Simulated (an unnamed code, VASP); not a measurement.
**One calculation of Co3Sn2, two programs**

The input INCAR:

```
SYSTEM = Co3Sn2
  PREC = Accurate
  ENCUT = 520
  EDIFF = 1E-6
  ISMEAR = 0
  SIGMA = 0.1
  LREAL = .False.
  LASPH = .True.
  NELM = 150
  ALGO = Normal
  ISIF = 2
  LWAVE = .False.
  LCHARG = .False.
  ISPIN = 2
  MAGMOM = 1.25 1.25 0.55 0 0
  LORBIT = 11
  LMAXMIX = 4
  GGA = PS
  NBANDS = 40
```

File KPOINTS:

```
regular mesh
0
Gamma
  1 1 1
  0 0 0
```

File POSCAR:

```
Co3Sn2
1.0
    4.2229921449      0.0000000000      0.0000000000
   -2.1114960725      3.6572184775      0.0000000000
    0.0000000000      0.0000000000      5.0668540000
Co Sn
3 2
Direct
    0.0000000000      0.0000000000      0.7463570000
    0.0000000000      0.0000000000      0.2536430000
    0.6666666667      0.3333333333      0.0000000000
    0.6666666667      0.3333333333      0.5000000000
    0.3333333333      0.6666666667      0.0000000000
```

Input for the unnamed code:

```yaml
crystal:
  lattice:
    - [4.2229921449, 0.0, 0.0]
    - [-2.1114960725, 3.6572184775, 0.0]
    - [0.0, 0.0, 5.066854]
  atoms:
    - { symbol: Co, position: [0.0, 0.0, 0.746357], spin: 1.25 }
    - { symbol: Co, position: [0.0, 0.0, 0.253643], spin: 1.25 }
    - { symbol: Co, position: [0.6666666667, 0.3333333333, 0.0], spin: 0.55 }
    - { symbol: Sn, position: [0.6666666667, 0.3333333333, 0.5] }
    - { symbol: Sn, position: [0.3333333333, 0.6666666667, 0.0] }
basis:
  ecutwfc: 420
kpoints:
  mp_grid: { grid: [1, 1, 1] }
hamiltonian:
  xc: pbesol
scf:
  occupations: { method: gaussian, width: 0.1 }
output:
  forces: true
  stress: true
  eigenvalues: true
  populations: true
magnetization:
  spin_polarized: true
```

Alike in both runs: task single point; functional PBEsol; k mesh 1 × 1 × 1; occupations gaussian, width 0.1 eV; collinear spin.

```csv
,VASP,unnamed code
version,VASP 6.6.1,unnamed code
potentials or method,"VASP PAW PBE potentials, release 64 (Co, Sn_d)","scalar-relativistic, plane waves, PAW"
plane-wave cutoff (eV),520,420
valence electrons in the cell,55,79
```

VASP gave:

* gap on the k mesh at the Fermi level (eV): 0.47
* least direct gap on the mesh (eV): 0.47
* pressure (GPa): 0.7
* traceless stress, the component that is largest in VASP (GPa): 30.87
* rms of the force components (eV/Å): 0.205
* net moment per atom (μB): 0.20
* size of the moment on the site where the two differ most (μB): 0.54

Question: Which values does the unnamed code return?

Answer: gap on the k mesh at the Fermi level (eV): 0.50; least direct gap on the mesh (eV): 0.50; pressure (GPa): 0.6; traceless stress, the component that is largest in VASP (GPa): 30.92; rms of the force components (eV/Å): 0.203; net moment per atom (μB): 0.20; size of the moment on the site where the two differ most (μB): 0.55.

VASP's potentials were made for PBE, not for PBEsol. Site moments also hang on the region over which each program counts them. Atom by atom the forces differ by 0.002 eV/Å (rms over components). VASP's potentials hold 55 valence electrons a cell and the unnamed code's 79, so a difference there can come from the potentials and not from the codes. The unnamed code's warnings: stability check not made.

The k mesh is coarse, so the values compare programs but aren't converged.

Cost of the runs:

|  | unnamed code | VASP |
| --- | --- | --- |
| wall time | 6.2 s | not given |
| run on | 1 thread | 1 core |
| processor | Intel Xeon at 2.5 GHz (Skylake/Cascade Lake) | Intel Xeon Platinum 8488C (Sapphire Rapids) |
| launch command | `dft run input.yaml --threads 1 --pin off --max-ram 2560MiB --backend cpu --events-out ev --progress --plain --runs-dir out` | `mpirun -np 1 vasp_gam > vasp.out` |

Each run was timed once on a shared host, so it is rough. A time includes anything else that the run computed. The unnamed code was a development build.
